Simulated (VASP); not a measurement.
Set up this calculation in VASP 6.6.1, as the native input.

```yaml
Task: single point
Functional: LDA
Potentials_or_basis: VASP PAW LDA potentials, release 64 (Si)
Cutoff: 520 eV
k_mesh: 8 × 8 × 8
Occupations: gaussian, width 0.15 eV
Spin: no spin polarisation
Dipole_correction: no
Further_INCAR_settings: ALGO = Normal; EDIFF = 1e-06; NBANDS = 26
```

The structure of Si lies in POSCAR:

```
Si
1.0
   -2.9553250890      2.9553250890      3.2836945433
    2.9553250890     -2.9553250890      3.2836945433
    2.9553250890      2.9553250890     -3.2836945433
Si
8
Direct
    0.2044837085      0.2044837085      0.2044837085
    0.5000000000      0.0000000000      0.2955162915
    0.2955162915      0.5000000000      0.0000000000
    0.0000000000      0.2955162915      0.5000000000
    0.7955162915      0.7955162915      0.7955162915
    0.5000000000      0.0000000000      0.7044837085
    0.7044837085      0.5000000000      0.0000000000
    0.0000000000      0.7044837085      0.5000000000
```

This cell differs from its parent crystal: strain -0.1000 x Voigt [1, 1, 0, 0, 0, 0].

The input as run:

INCAR

```
SYSTEM = Si
ALGO = Normal ; EDIFF = 1E-6
ENCUT = 520 ; ISIF = 2
ISMEAR = 0 ; LASPH = .True.
LCHARG = .True. ; LELF = .True.
LREAL = .False. ; LVHAR = .True.
LWAVE = .False. ; NBANDS = 26
NELM = 100 ; PREC = Accurate
SIGMA = 0.15
```

KPOINTS

```
k-points
0
Gamma
  8 8 8
  0 0 0
```

Potentials or basis: VASP PAW LDA potentials, release 64 (Si).

Launch:

```console
$ cat potpaw_LDA.64/Si/POTCAR > POTCAR
$ mpirun -np 1 vasp_std > vasp.out
```

It gave:

- Pressure: 34.5 GPa
- Largest force: 2.058 eV/Å
- Band gap on the k mesh: zero (bands 16 and 17 overlap by 0.82 eV)

Caveat: the cell differs from its parent crystal (strain -0.1000 x Voigt [1, 1, 0, 0, 0, 0]); the stress differs along the axes, from 20 to 43 GPa; forces of over 1 eV/Å act on the atoms, so gaps and moduli don't describe the material at rest.

Run time: 2.7 min on 1 thread of Intel(R) Xeon(R) Platinum 8488C (Sapphire Rapids), with other jobs on the host, peak memory 0.31 GiB.
